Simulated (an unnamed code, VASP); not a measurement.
## Two plane-wave programs on Zr3SiO8

```xyz
12
Lattice="4.9878 -0.0004 0.4150 -0.0004 5.0111 -0.0002 -0.4340 -0.0002 4.9896" Properties=species:S:1:pos:R:3 pbc="T T T"
Si    0.9213    2.5028    3.8454
Zr    3.4151    5.0133    4.0532
Zr    3.6323    2.5078    1.5586
Zr    1.1385    0.0022    1.3510
O     1.8040    3.4742    4.8933
O     1.9724    1.5345    2.9602
O     2.7398    0.9807    0.4998
O     2.5691    4.0284    2.4550
O    -0.4625    0.9813    2.2026
O     4.6944    4.0288    0.6621
O     5.0257    3.4743    3.2134
O    -0.1294    1.5349    4.7315
```

Alike in both runs: functional PBEsol; k mesh 4 × 4 × 4; occupations gaussian, width 0.1 eV; no spin polarisation.

The unnamed code relaxed the structure, and its values are those at the end. VASP's run is a single point on that final structure, the one shown.

|  | VASP | unnamed code |
| --- | --- | --- |
| version | VASP 6.6.1 | unnamed code |
| potentials or method | VASP PAW PBE potentials, release 64 (Si, Zr_sv, O) | scalar-relativistic, plane waves, PAW |
| plane-wave cutoff (eV) | 600 | 420 |
| valence electrons in the cell | 88 | 88 |

```tsv
	VASP	unnamed code	unnamed code less VASP
gap on the k mesh at the Fermi level (eV)	3.92	3.93	+0.008
least direct gap on the mesh (eV)	3.96	3.97	+0.008
pressure (GPa)	0.3	0.0	-0.36
rms of the force components (eV/Å)	0.022	0.002	-0.0207
```

VASP's potentials were made for PBE, not for PBEsol, and the unnamed code warns of the same on its side.

Run times:

- unnamed code: 85 s of wall time on 8 threads of an AMD EPYC 7R43 (Zen 3), started by `dft run input.yaml --threads 8 --pin off --max-ram 20480MiB --backend cpu --events-out ev --progress --plain --runs-dir out`.

Each run was timed once on a host shared with other jobs, which can slow it. The unnamed code's time covers its whole relaxation, of 16 steps. The unnamed code was a development build. These times show the scale of the cost.
